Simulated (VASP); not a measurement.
# GaSb (P1) in VASP: a series of runs, part 3 of 3

VASP 6.6.1.

## 4. Single point, PBEsol

INCAR reads:

```
PREC     = Accurate       # precision mode
ENCUT    = 520            # plane-wave cutoff, eV
EDIFF    = 1E-7           # SCF threshold, eV
ISMEAR   = 0              # smearing method
SIGMA    = 0.02           # smearing width, eV
LREAL    = False          # projectors in reciprocal space
LASPH    = True           # aspherical terms in the spheres
NELM     = 100            # most SCF steps
ALGO     = Normal         # electronic algorithm
ISIF     = 2              # what is computed and relaxed
LWAVE    = False          # write WAVECAR
LCHARG   = False          # write CHGCAR
GGA      = PS             # functional
NBANDS   = 16             # bands
```

KPOINTS reads:

```
regular mesh
0
Gamma
  3 3 3
```

POSCAR reads:

```
GaSb
1.0
   -0.0043400000      3.0685300000      3.0725500000
    3.0814400000      0.0152100000      3.0530000000
    3.0687600000      3.0363000000      0.0278900000
Ga Sb
1 1
Direct
    0.9977181797      0.0012897596      0.9976320467
    0.2385500000      0.2593200000      0.2509600000
```

Potentials or basis: VASP PAW PBE potentials, release 64 (Ga_d, Sb).

Command:

```bash
$ cat potpaw_PBE.64/Ga_d/POTCAR potpaw_PBE.64/Sb/POTCAR > POTCAR
$ mpirun -np 1 vasp_std > vasp.out
```

OUTCAR:

```text
PREC = Accurate
   ENCUT = 520
   EDIFF = 1E-7
   ISMEAR = 0
   LREAL = False
   LASPH = True
   NELM = 100
   ISIF = 2
   GGA = PS

 ion  position               nearest neighbor table
   1  0.998  0.001  0.998-   2 2.61   2 2.61   2 2.67   2 2.70
   2  0.239  0.259  0.251-   1 2.61   1 2.61   1 2.67   1 2.70

  LATTYP: Found a triclinic cell.
 ALAT       =     4.3411039418
 B/A-ratio  =     1.4028294758
 C/A-ratio  =     2.2413917862
 COS(alpha) =     0.0003879626
 COS(beta)  =     0.6734435899
 COS(gamma) =     0.7053486803

  Lattice vectors:

 A1 = (  -3.0857800000,   3.0533200000,   0.0195500000)
 A2 = (  -0.0170200000,   6.0896200000,   0.0474400000)
 A3 = (  -9.2359800000,   0.0018100000,  -3.0613400000)

Analysis of symmetry for initial positions (statically):
=====================================================================
 Subroutine PRICEL returns:
 Original cell was already a primitive cell.

 Routine SETGRP: Setting up the symmetry group for a
 triclinic supercell.

 Subroutine GETGRP returns: Found  1 space group operations
 (whereof  1 operations were pure point group operations)
 out of a pool of  2 trial point group operations.

The static configuration has the point symmetry C_1 .

Analysis of symmetry for dynamics (positions and initial velocities):
=====================================================================
 Subroutine PRICEL returns:
 Original cell was already a primitive cell.

 Routine SETGRP: Setting up the symmetry group for a
 triclinic supercell.

 Subroutine GETGRP returns: Found  1 space group operations
 (whereof  1 operations were pure point group operations)
 out of a pool of  2 trial point group operations.

The dynamic configuration has the point symmetry C_1 .

 Subroutine INISYM returns: Found  1 space group operations
 (whereof  1 operations are pure point group operations),
 and found     1 'primitive' translations

----------------------------------------------------------------------------------------

                                     Primitive cell

  volume of cell :      57.1292

  direct lattice vectors                    reciprocal lattice vectors
    -0.004340000  3.068530000  3.072550000    -0.162253142  0.162490905  0.162955072
     3.081440000  0.015210000  3.053000000     0.161801579 -0.165047505  0.165060110
     3.068760000  3.036300000  0.027890000     0.163164915  0.165959278 -0.165511672

  length of vectors
     4.342402411  4.337777405  4.317080435     0.281573670  0.284016320  0.285586038

  position of ions in fractional coordinates (direct lattice)
     0.997718180  0.001289760  0.997632047
     0.238550000  0.259320000  0.250960000

  ion indices of the primitive-cell ions
   primitive index   ion index
                 1           1
                 2           2

----------------------------------------------------------------------------------------

 KPOINTS: regular mesh

Automatic generation of k-mesh.
 Grid dimensions read from file:
 generate k-points for:    3    3    3

 Generating k-lattice:

  Cartesian coordinates                     Fractional coordinates (reciprocal lattice)
    -0.054084381  0.054163635  0.054318357     0.333333333  0.000000000  0.000000000
     0.053933860 -0.055015835  0.055020037     0.000000000  0.333333333 -0.000000000
     0.054388305  0.055319759 -0.055170557    -0.000000000 -0.000000000  0.333333333

  Length of vectors
     0.093857890  0.094672107  0.095195346

  Shift w.r.t. Gamma in fractional coordinates (k-lattice)
     0.000000000  0.000000000  0.000000000

 Subroutine IBZKPT returns following result:
 ===========================================

 Found     14 irreducible k-points:

 Following reciprocal coordinates:
            Coordinates               Weight
  0.000000  0.000000  0.000000      1.000000
  0.333333  0.000000 -0.000000      2.000000
  0.000000  0.333333  0.000000      2.000000
  0.333333  0.333333  0.000000      2.000000
 -0.333333  0.333333  0.000000      2.000000
  0.000000  0.000000  0.333333      2.000000
  0.333333 -0.000000  0.333333      2.000000
 -0.333333  0.000000  0.333333      2.000000
 -0.000000  0.333333  0.333333      2.000000
  0.333333  0.333333  0.333333      2.000000
 -0.333333  0.333333  0.333333      2.000000
  0.000000 -0.333333  0.333333      2.000000
  0.333333 -0.333333  0.333333      2.000000
 -0.333333 -0.333333  0.333333      2.000000
   k-points           NKPTS =     14   k-points in BZ     NKDIM =     14   number of bands    NBANDS=     16
   number of dos      NEDOS =    301   number of ions     NIONS =      2
   total plane-waves  NPLWV =  32768
   dimension x,y,z NGX =    32 NGY =   32 NGZ =   32
   dimension x,y,z NGXF=    64 NGYF=   64 NGZF=   64
   ions per type =               1   1
   NGX,Y,Z   is equivalent  to a cutoff of  12.25, 12.26, 12.32 a.u.
   NGXF,Y,Z  is equivalent  to a cutoff of  24.50, 24.53, 24.65 a.u.
 SYSTEM =  unknown system
   PREC   = accura    normal or accurate (medium, high low for compatibility)
   ISTART =      0    job   : 0-new  1-cont  2-samecut
   ICHARG =      2    charge: 1-file 2-atom 10-const
   ISPIN  =      1    spin polarized calculation?
   LNONCOLLINEAR =      F non collinear calculations
   LSORBIT =      F    spin-orbit coupling
   LASPH  =      T    aspherical Exc in radial PAW
   ENCUT  =  520.0 eV  38.22 Ry    6.18 a.u.   8.07  8.07  8.03*2*pi/ulx,y,z
   NELM   =    100;   NELMIN=  2; NELMDL= -5     # of ELM steps
   EDIFF  = 0.1E-06   stopping-criterion for ELM
   LREAL  =      F    real-space projection
   EDIFFG = 0.1E-05   stopping-criterion for IOM
   NSW    =      0    number of steps for IOM
   IBRION =     -1    ionic relax: 0-MD 1-quasi-New 2-CG
   NFREE  =      0    steps in history (QN), initial steepest desc. (CG)
   ISIF   =      2    stress and relaxation
   ISYM   =      2    0-nonsym 1-usesym 2-fastsym
   POTIM  = 0.5000    time-step for ionic-motion
   TEBEG  =    0.0;   TEEND  =   0.0 temperature during run
   PSTRESS=    0.0 pullay stress
   NELECT =      18.0000    total number of electrons
   NUPDOWN=      -1.0000    fix difference up-down
   EMIN   =  10.00;   EMAX   =-10.00  energy-range for DOS
   EFERMI =   0.00;   METHOD = LEGACY
   ISMEAR =     0;   SIGMA  =   0.02  broadening in eV -4-tet -1-fermi 0-gaus
   EFERMI_NEDOS =   21; number of points for ismear=-14 and -15
   IALGO  =     38    algorithm
   IMIX   =      4    mixing-type and parameters
     AMIX     =   0.40;   BMIX     =  1.00
     AMIX_MAG =   1.60;   BMIX_MAG =  1.00
  volume/ion in A,a.u.               =      28.56       192.76
  Fermi-wavevector in a.u.,A,eV,Ry     =   1.113985  2.105127 16.884333  1.240963
  Thomas-Fermi vector in A             =   2.250576
   LORBIT       =      0    0 simple, 1 ext, 2 COOP (PROOUT), +10 PAW based schemes
   GGA     = PS    functional components
   LHFCALC =     F    Hartree Fock is set to
   AEXX    =    0.0000 exact exchange contribution
   IVDW    =     0    specifies the selected vdW correction
   LEPSILON=     F    determine dielectric tensor
   LRPA    =     F    only Hartree local field effects (RPA)
 non-spin polarized calculation
 Gauss-broadening in eV      SIGMA  =   0.02
  energy-cutoff  :      520.00
  volume of cell :       57.13
 maximum number of plane-waves:      1549
   NGX = 17   NGY = 17   NGZ = 17

 number of electron      17.9999995 magnetization

 Free energy of the ion-electron system (eV)
  ---------------------------------------------------
  ext. energy  EPLUGINS =         0.00000000
  ---------------------------------------------------
  free energy    TOTEN  =        -7.52424262 eV

  energy without entropy =       -7.52410549  energy(sigma->0) =       -7.52417406

 E-fermi :   4.9158     XC(G=0):  -9.2100

 val. band max:        4.8889363114   @ k =   0.0000   0.0000   0.0000
 cond. band min:       4.9427142464   @ k =   0.0000   0.0000   0.0000
 fundamental gap:      0.0537779350
 Fermi energy:         4.9158252788

 k-point     1 :       0.0000    0.0000    0.0000
  band No.  band energies     occupation
      1     -10.1935      2.00000
      2     -10.1874      2.00000
      3     -10.1865      2.00000
      4     -10.1402      2.00000
      5     -10.1388      2.00000
      6      -6.6733      2.00000
[... 243 lines left out ...]
      3     -10.1716      2.00000
      4     -10.1441      2.00000
      5     -10.1378      2.00000
      6      -4.4189      2.00000
[... 8 lines left out ...]
     15      12.8502      0.00000
     16      16.7232      0.00000

------------------------ aborting loop because EDIFF is reached ----------------------------------------

  FORCE on cell =-STRESS in cart. coord.  units (eV):
  Direction    XX          YY          ZZ          XY          YZ          ZX
  --------------------------------------------------------------------------------------
  -------------------------------------------------------------------------------------
  Total        0.8378025      0.9187722      0.8463896      0.0713466     -0.5687157      0.0490217
  in kB       23.4959896     25.7667684     23.7368127      2.0009001    -15.9495086      1.3748016
  external PRESSURE =      24.3331902 kB  Pullay stress =       0.0000000 kB

 VOLUME and BASIS-vectors are now :
 -----------------------------------------------------------------------------
  energy-cutoff  :      520.00
  volume of cell :       57.13
      direct lattice vectors                 reciprocal lattice vectors
    -0.004340000  3.068530000  3.072550000    -0.162253142  0.162490905  0.162955072
     3.081440000  0.015210000  3.053000000     0.161801579 -0.165047505  0.165060110
     3.068760000  3.036300000  0.027890000     0.163164915  0.165959278 -0.165511672

 POSITION                                       TOTAL-FORCE (eV/Angst)
 -----------------------------------------------------------------------------------
      3.06114      6.09066      3.09730         0.226940     -0.018758      0.032887
      1.56818      1.49793      1.53166        -0.226940      0.018758     -0.032887
 -----------------------------------------------------------------------------------
    total drift:                               -0.000290     -0.000079     -0.000460

  FREE ENERGIE OF THE ION-ELECTRON SYSTEM (eV)
  ---------------------------------------------------
  free  energy   TOTEN  =        -7.5242426197 eV

  energy  without entropy=       -7.5241054949  energy(sigma->0) =       -7.52417406
```

It took 30 s on 1 thread of Intel Xeon 6975P-C, shared host; peak memory 0.15 GiB.

What came out:

* Free energy: -7.5242 eV
* Pressure: 2.4 GPa
* Largest force: 0.230 eV/Å
* Band gap on the k mesh: 0.05 eV, direct

Forces in eV/Å, atoms in the order of the input:
```
Ga   0.227 -0.019  0.033
Sb  -0.227  0.019 -0.033
```

Stress tensor (GPa, compression positive):
```
 2.35  0.20  0.14
 0.20  2.58 -1.59
 0.14 -1.59  2.37
```

Levels at points of the mesh, in eV from the valence-band top:
| k point | band 6 | band 7 | band 8 | band 9 | band 10 | band 11 | band 12 | band 13 |
| --- | --- | --- | --- | --- | --- | --- | --- | --- |
| (0.00, 0.00, 0.00) | -11.56 | -0.13 | -0.08 | 0.00 | 0.05 | 2.48 | 2.70 | 2.84 |

Caveat: the k points lie up to 0.60 Å⁻¹ apart; the PAW data sets were made with another functional, which shifts forces and pressure a little; spin-orbit coupling is left out, which moves the levels of the heavy elements.
